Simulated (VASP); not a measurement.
**Ir: single point with r2SCAN**

The system is Ir.

```xyz
1
Lattice="0.0000 1.8223 1.8223 1.8223 0.0000 1.8223 1.8223 1.8223 0.0000" Properties=species:S:1:pos:R:3 pbc="T T T"
Ir    0.0000    0.0000    0.0000
```

```json
{
 "Program": "VASP 6.6.1",
 "Task": "single point",
 "Functional": "r2SCAN",
 "Potentials or basis": "VASP PAW PBE potentials, release 64 (Ir)",
 "Cutoff": "520 eV",
 "k mesh": "20 × 20 × 20",
 "Occupations": "gaussian, width 0.1 eV",
 "Spin": "no spin polarisation"
}
```

* Pressure: 95.9 GPa
* Band gap on the k mesh: zero (an odd number of electrons rules out a gap without spin polarisation)

Levels at points of the mesh, in eV from the Fermi level:
| k point | band 1 | band 2 | band 3 | band 4 | band 5 | band 6 | band 7 | band 8 |
| --- | --- | --- | --- | --- | --- | --- | --- | --- |
| (0.00, 0.00, 0.00) | -13.27 | -5.02 | -5.02 | -5.02 | -1.52 | -1.52 | 14.71 | 21.58 |
| (0.50, 0.00, 0.00) | -10.22 | -5.23 | -5.23 | -0.99 | 1.31 | 1.31 | 9.58 | 14.36 |
| (0.50, 0.50, 0.00) | -10.24 | -9.54 | 1.23 | 1.97 | 2.14 | 2.14 | 13.23 | 13.23 |

Run time: 82 s on 1 thread of Intel(R) Xeon(R) Platinum 8375C CPU @ 2.90GHz (Ice Lake) (shared host), peak memory 0.16 GiB.

Caveat: the cell stands under pressure; the PAW data sets were made with another functional, which shifts forces and pressure a little; spin-orbit coupling is left out, which moves the levels of the heavy elements.
